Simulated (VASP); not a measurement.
Write the native input for VASP 6.6.1 that does the following.

```yaml
Task: single point
Functional: PBEsol
Potentials_or_basis: VASP PAW PBE potentials, release 64 (Ta_pv, V_sv, N)
Cutoff: 520 eV
k_mesh: 9 × 9 × 6
Occupations: fermi-dirac, width 0.05 eV
Spin: no spin polarisation
Dipole_correction: no
Further_INCAR_settings: ALGO = Normal; EDIFF = 1e-06; NBANDS = 25
```

The structure of TaVN2 lies in POSCAR:

```
TaVN2
1.0
    3.0498670000      0.0000000000      0.0000000000
    0.0000000000      3.0498670000      0.0000000000
    0.0000000000      0.0000000000      4.2960620000
Ta V N
1 1 2
Direct
    0.0000000000      0.0000000000      0.0000000000
    0.5000000000      0.5000000000      0.5000000000
    0.5000000000      0.5000000000      0.0000000000
    0.0000000000      0.0000000000      0.5000000000
```

The input as run:

INCAR

```
SYSTEM = TaVN2
ALGO = Normal
EDIFF = 1E-6
ENCUT = 520
GGA = PS
ISIF = 2
ISMEAR = -1
LASPH = .TRUE.
LCHARG = .FALSE.
LREAL = .FALSE.
LWAVE = .FALSE.
NBANDS = 25
NELM = 60
PREC = Accurate
SIGMA = 0.05
```

KPOINTS

```
k-points
0
G
  9 9 6
  0 0 0
```

Potentials or basis: VASP PAW PBE potentials, release 64 (Ta_pv, V_sv, N).

Launch:

```bash
$ cat potpaw_PBE.64/Ta_pv/POTCAR potpaw_PBE.64/V_sv/POTCAR potpaw_PBE.64/N/POTCAR > POTCAR
$ mpirun -np 1 vasp_std > vasp.out
```

Results of the run:

The pressure is -11.8 GPa and the band gap on the k mesh is zero (band 17 reaches 10.62 eV, above the bottom of band 18 at 8.45 eV).

Caveat: the PAW data sets were made with another functional, which shifts forces and pressure a little; spin-orbit coupling is left out, which moves the levels of the heavy elements; the run has no spin polarisation.

Wall time 40 s on 1 thread of Intel(R) Xeon(R) Platinum 8259CL CPU @ 2.50GHz (Skylake/Cascade Lake), with other jobs on the host, peak memory 0.19 GiB.
